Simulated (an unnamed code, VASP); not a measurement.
# In2O3 in VASP and in the unnamed code

File POSCAR:

```
In2O3
1.0
    2.7435000000      1.5839604635      4.8366666667
   -2.7435000000      1.5839604635      4.8366666667
    0.0000000000     -3.1679209270      4.8366666667
In O
4 6
Direct
    0.8573100000      0.8573100000      0.8573100000
    0.6426900000      0.6426900000      0.6426900000
    0.1426900000      0.1426900000      0.1426900000
    0.3573100000      0.3573100000      0.3573100000
    0.0480000000      0.7500000000      0.4520000000
    0.7500000000      0.4520000000      0.0480000000
    0.4520000000      0.0480000000      0.7500000000
    0.9520000000      0.2500000000      0.5480000000
    0.2500000000      0.5480000000      0.9520000000
    0.5480000000      0.9520000000      0.2500000000
```

INCAR.step1

```
SYSTEM = In2O3
PREC = Accurate ; ENCUT = 520
ISMEAR = -1 ; SIGMA = 0.05
LREAL = .FALSE. ; LASPH = .TRUE.
NELM = 150 ; MAGMOM = 0 0 0 0 0 0 0 0 0 0 0 0 0 0 0 0 0 0 0 0 0 0 0 0 0 0 0 0 0 0
LSORBIT = .TRUE. ; GGA_COMPAT = .FALSE.
NBANDS = 108 ; GGA = PE
ALGO = Normal ; EDIFF = 1E-4
LWAVE = .TRUE. ; LCHARG = .FALSE.
KPAR = 4
```

The input INCAR.step2:

```
SYSTEM = In2O3
PREC = Accurate ; ENCUT = 520
EDIFF = 1E-6 ; ISMEAR = -1
SIGMA = 0.05 ; LREAL = .FALSE.
LASPH = .TRUE. ; NELM = 150
ALGO = Normal ; ISIF = 2
LWAVE = .FALSE. ; LCHARG = .FALSE.
MAGMOM = 0 0 0 0 0 0 0 0 0 0 0 0 0 0 0 0 0 0 0 0 0 0 0 0 0 0 0 0 0 0 ; LORBIT = 11
LSORBIT = .TRUE. ; GGA_COMPAT = .FALSE.
LORBMOM = .TRUE. ; METAGGA = R2SCAN
LMIXTAU = .TRUE. ; NBANDS = 108
ISTART = 1 ; KPAR = 4
```

The input KPOINTS:

```
Automatic mesh
0
G
  6 6 6
  0 0 0
```

The input input.yaml:

```yaml
crystal:
  lattice:
    - [2.7435, 1.5839604635, 4.8366666667]
    - [-2.7435, 1.5839604635, 4.8366666667]
    - [0.0, -3.167920927, 4.8366666667]
  atoms:
    - { symbol: In, position: [0.85731, 0.85731, 0.85731] }
    - { symbol: In, position: [0.64269, 0.64269, 0.64269] }
    - { symbol: In, position: [0.14269, 0.14269, 0.14269] }
    - { symbol: In, position: [0.35731, 0.35731, 0.35731] }
    - { symbol: O, position: [0.048, 0.75, 0.452] }
    - { symbol: O, position: [0.75, 0.452, 0.048] }
    - { symbol: O, position: [0.452, 0.048, 0.75] }
    - { symbol: O, position: [0.952, 0.25, 0.548] }
    - { symbol: O, position: [0.25, 0.548, 0.952] }
    - { symbol: O, position: [0.548, 0.952, 0.25] }
hamiltonian:
  xc: r2scan
  pseudopotentials: { kind: paw_fr }
magnetization:
  noncollinear: true
  spin_orbit: true
kpoints:
  mp_grid: { grid: [6, 6, 6] }
  band_path:
    path:
      - [[0.0, 0.0, 0.0], [0.5, 0.0, 0.0], [0.5, 0.2381665116, -0.2381665116]]
      - [[0.7618334884, 0.5, 0.2381665116], [0.5, 0.5, 0.5], [0.0, 0.0, 0.0], [0.3690832558, 0.0, -0.3690832558]]
      - [[0.6309167442, 0.3690832558, 0.0], [0.5, 0.5, 0.0], [0.6309167442, 0.6309167442, 0.2381665116], [0.5, 0.5, 0.5]]
      - [[0.5, 0.0, 0.0], [0.7618334884, 0.3690832558, 0.3690832558]]
    npoints: 10
scf:
  occupations: { method: fermi_dirac, width: 0.05 }
  n_extra_bands: 25
output:
  forces: true
  stress: true
  eigenvalues: true
  fatbands: false
```

Alike in both runs: functional r2SCAN; k mesh 6 × 6 × 6; occupations fermi-dirac, width 0.05 eV; non-collinear spin, spin-orbit coupling.

```csv
,VASP,unnamed code
version,VASP 6.6.1,unnamed code
potentials or method,"VASP PAW PBE potentials, release 64 (In_d, O)",unnamed-code PAW
plane-wave cutoff (eV),520,500
valence electrons in the cell,88,88
task,single point,band structure
```

```csv
,VASP,unnamed code,unnamed code less VASP
pressure (GPa),3.1,2.0,-1.09
"traceless stress, the component that is largest in VASP (GPa)",-0.61,-0.49,+0.113
rms of the force components (eV/Å),0.061,0.065,+0.0036
```

VASP's potentials were made for PBE, not for r2SCAN. Atom by atom the forces differ by 0.007 eV/Å (rms over components).

Run times:

|  | VASP | unnamed code |
| --- | --- | --- |
| wall time | not given | 221 s |
| run on | 4 cores (one MPI rank each) | 4 threads |
| processor | Intel Xeon 6975P-C (Granite Rapids) | Arm Neoverse V2 |
| launch command | `mpirun -np 4 vasp_ncl > vasp.out` | `dft run input.yaml --threads 4 --pin off --max-ram 11264MiB --backend cpu --events-out ev --progress --plain --runs-dir out` |

Each run was timed once on a host shared with other jobs, which can slow it. A run may also have computed things that aren't shown. The unnamed code was a development build.
